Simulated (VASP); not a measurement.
# W (R-3m) in VASP: notebook, part 2 of 2

VASP 6.6.1. The steps go on from the part before.

### 3 Single point, LDA

Contents of INCAR:

```
  PREC = Accurate
  ENCUT = 520
  EDIFF = 1E-6
  ISMEAR = 0
  SIGMA = 0.15
  LREAL = F
  LASPH = T
  NELM = 100
  ALGO = Fast
  ISIF = 2
  LWAVE = F
  LCHARG = T
  LELF = T
  LVHAR = T
  NBANDS = 13
```

Contents of KPOINTS:

```
regular mesh
0
Gamma
  20 20 20
```

Contents of POSCAR:

```
W
1.0
   -1.4896741307      1.5994395929      1.5994395929
    1.5994395929     -1.4896741307      1.5994395929
    1.5994395929      1.5994395929     -1.4896741307
W
1
Direct
    0.0000000000      0.0000000000      0.0000000000
```

Potentials or basis: VASP PAW LDA potentials, release 64 (W_sv).

On the command line:

```
> cat potpaw_LDA.64/W_sv/POTCAR > POTCAR
> mpirun -np 1 vasp_std > vasp.out
```

OUTCAR:

```text
PREC = Accurate
   ENCUT = 520
   EDIFF = 1E-6
   ISMEAR = 0
   LREAL = F
   LASPH = T
   NELM = 100
   ISIF = 2

 ion  position               nearest neighbor table
   1  0.000  0.000  0.000-

  LATTYP: Found a trigonal (rhomboedric) cell.
 ALAT       =     2.7084207646
 COS(alpha) =    -0.3008748701

  Lattice vectors:

 A1 = (  -1.4896741307,   1.5994395929,   1.5994395929)
 A2 = (   1.5994395929,  -1.4896741307,   1.5994395929)
 A3 = (   1.5994395929,   1.5994395929,  -1.4896741307)

[... 554 lines left out ...]
      5       4.6008      2.00000
      6       7.7483      2.00000
      7       9.0147      2.00000
      8      13.1418      0.00000
      9      13.7081      0.00000
     10      14.1744      0.00000
     11      24.0365      0.00000
     12      24.8640      0.00000
     13      30.7392      0.00000

 [... further k-points ...]
[... 5 lines left out ...]
  --------------------------------------------------------------------------------------
  -------------------------------------------------------------------------------------
  Total       -1.3447002     -1.3447002     -1.3447002     -0.6982699     -0.6982699     -0.6982699
  in kB     -132.0912596   -132.0912596   -132.0912596    -68.5917635    -68.5917635    -68.5917635
  external PRESSURE =    -132.0912596 kB  Pullay stress =       0.0000000 kB

 VOLUME and BASIS-vectors are now :
 -----------------------------------------------------------------------------
  energy-cutoff  :      520.00
  volume of cell :       16.31
      direct lattice vectors                 reciprocal lattice vectors
    -1.489674131  1.599439593  1.599439593    -0.020789194  0.302928251  0.302928251
     1.599439593 -1.489674131  1.599439593     0.302928251 -0.020789194  0.302928251
     1.599439593  1.599439593 -1.489674131     0.302928251  0.302928251 -0.020789194

 POSITION                                       TOTAL-FORCE (eV/Angst)
 -----------------------------------------------------------------------------------
      0.00000      0.00000      0.00000         0.000000     -0.000000      0.000000
 -----------------------------------------------------------------------------------
    total drift:                                0.000000     -0.000000      0.000000

  FREE ENERGIE OF THE ION-ELECTRON SYSTEM (eV)
  ---------------------------------------------------
  free  energy   TOTEN  =       -13.9930775472 eV

  energy  without entropy=      -13.9877983001  energy(sigma->0) =      -13.99043792
```

It took 72 s on 1 thread of AMD EPYC 9R45 (Zen 5), shared host; peak memory 0.22 GiB.

What came out:

```yaml
Free_energy: -13.9931 eV
Pressure: -13.2 GPa
Band_gap_on_the_k_mesh: zero (bands 7 and 8 overlap by 4.19 eV)
```

Stress tensor (GPa, compression positive):
```
-13.21  -6.86  -6.86
 -6.86 -13.21  -6.86
 -6.86  -6.86 -13.21
```

Caveat: the cell stands under tension; spin-orbit coupling is left out, which moves the levels of the heavy elements.

### 4 Single point, LDA

This run uses another cell than the first one, of 16.80 Å³/atom.

Contents of INCAR:

```
PREC = Accurate
ENCUT = 520
EDIFF = 1E-7
ISMEAR = 0
SIGMA = 0.15
LREAL = False
LASPH = True
NELM = 60
ALGO = Fast
ISIF = 2
LWAVE = False
LCHARG = True
LELF = True
LVHAR = True
NBANDS = 13
```

Contents of KPOINTS:

```
Automatic mesh
0
Gamma
  20 20 20
```

Contents of POSCAR:

```
W
1.0
   -1.5053549110      1.6151203733      1.6151203733
    1.6151203733     -1.5053549110      1.6151203733
    1.6151203733      1.6151203733     -1.5053549110
W
1
Direct
    0.0000000000      0.0000000000      0.0000000000
```

On the command line:

```
> cat potpaw_LDA.64/W_sv/POTCAR > POTCAR
> mpirun -np 1 vasp_std > vasp.out
```

Wall time 76 s (1 thread of AMD EPYC 9R45 (Zen 5), shared host); peak memory 0.22 GiB.

Results (log left out):

```
Free energy            : -13.9428 eV
Pressure               : -20.8 GPa
Band gap on the k mesh : zero (bands 7 and 8 overlap by 4.03 eV)
```

Stress tensor (GPa, compression positive):
```
-20.76  -6.04  -6.04
 -6.04 -20.76  -6.04
 -6.04  -6.04 -20.76
```

Levels at points of the mesh, in eV from the Fermi level:
```csv
k point,band 3,band 4,band 5,band 6,band 7,band 8,band 9,band 10,band 11,band 12
"(0.00, 0.00, 0.00)",-37.66,-37.66,-9.26,-1.90,-1.90,-0.13,2.24,2.24,13.88,13.88
"(0.50, 0.00, 0.00)",-38.00,-37.67,-5.98,-3.52,0.14,2.32,3.12,4.83,9.71,11.91
"(0.50, 0.50, 0.00)",-38.25,-37.74,-5.88,-3.33,1.16,1.67,2.30,6.04,10.65,10.97
"(0.50, 0.50, 0.50)",-38.61,-38.38,-5.44,-5.44,3.14,5.41,5.41,7.32,8.27,8.27
```

Caveat: the cell stands under tension; spin-orbit coupling is left out, which moves the levels of the heavy elements.

### 5 Single point, LDA

This run uses another cell than the first one, of 16.79 Å³/atom.

Contents of INCAR:

```
SYSTEM = W
PREC = Accurate ; ENCUT = 520
EDIFF = 1E-7 ; ISMEAR = 0
SIGMA = 0.15 ; LREAL = .FALSE.
LASPH = .TRUE. ; NELM = 80
ALGO = Fast ; ISIF = 2
LWAVE = .FALSE. ; LCHARG = .FALSE.
NBANDS = 13
```

Contents of KPOINTS:

```
regular mesh
0
G
  20 20 20
  0 0 0
```

Contents of POSCAR:

```
W
1.0
   -1.7248858355      1.6151203733      1.6151203733
    1.6151203733     -1.7248858355      1.6151203733
    1.6151203733      1.6151203733     -1.7248858355
W
1
Direct
    0.0000000000      0.0000000000      0.0000000000
```

On the command line:

```
> cat potpaw_LDA.64/W_sv/POTCAR > POTCAR
> mpirun -np 1 vasp_std > vasp.out
```

It took 2 min on 1 thread of AMD EPYC 9R45 (Zen 5), shared host; peak memory 0.23 GiB.

Results (log left out):

| Item | Value |
| --- | --- |
| Free energy | -13.9103 eV |
| Pressure | -20.0 GPa |
| Band gap on the k mesh | zero (bands 7 and 8 overlap by 5.04 eV) |

Stress tensor (GPa, compression positive):
```
-19.98  10.29  10.29
 10.29 -19.98  10.29
 10.29  10.29 -19.98
```

Levels at points of the mesh, in eV from the Fermi level:
| k point | band 4 | band 5 | band 6 | band 7 | band 8 | band 9 | band 10 | band 11 |
| --- | --- | --- | --- | --- | --- | --- | --- | --- |
| (0.00, 0.00, 0.00) | -37.50 | -9.26 | -2.37 | -0.90 | -0.90 | 2.36 | 2.36 | 13.23 |
| (0.50, 0.00, 0.00) | -37.81 | -5.85 | -3.21 | 1.22 | 1.49 | 2.13 | 5.66 | 10.95 |
| (0.50, 0.50, 0.00) | -37.55 | -6.03 | -3.69 | 0.09 | 2.53 | 3.31 | 5.17 | 9.15 |
| (0.50, 0.50, 0.50) | -38.40 | -5.47 | -5.47 | 3.99 | 3.99 | 5.89 | 7.59 | 7.59 |

Caveat: the cell stands under tension; spin-orbit coupling is left out, which moves the levels of the heavy elements.

### 6 Overview

| cell | further INCAR settings | gap on the mesh (eV) | pressure (GPa) |
| --- | --- | --- | --- |
| a = 2.835 Å, angles 111.2°, 1 atom | ALGO = Fast; EDIFF = 1e-06; NBANDS = 13 | none | -12.3 |
| a = 2.708 Å, angles 107.5°, 1 atom | ALGO = Fast; EDIFF = 1e-06; NBANDS = 13 | none | -13.2 |
| a = 2.736 Å, angles 107.5°, 1 atom | ALGO = Fast; EDIFF = 1e-07; NBANDS = 13 | none | -20.8 |
| a = 2.862 Å, angles 111.2°, 1 atom | ALGO = Fast; EDIFF = 1e-07; NBANDS = 13 | none | -20.0 |

Alike in all rows: task single point; level LDA; potentials or basis VASP PAW LDA potentials, release 64 (W_sv); no spin polarisation; k mesh 20 × 20 × 20; cutoff (eV) 520; smearing gaussian 0.15 eV.

Caveats: the cell stands under tension; spin-orbit coupling is left out, which moves the levels of the heavy elements.

Absolute energies hang on the potentials; compare differences alone.
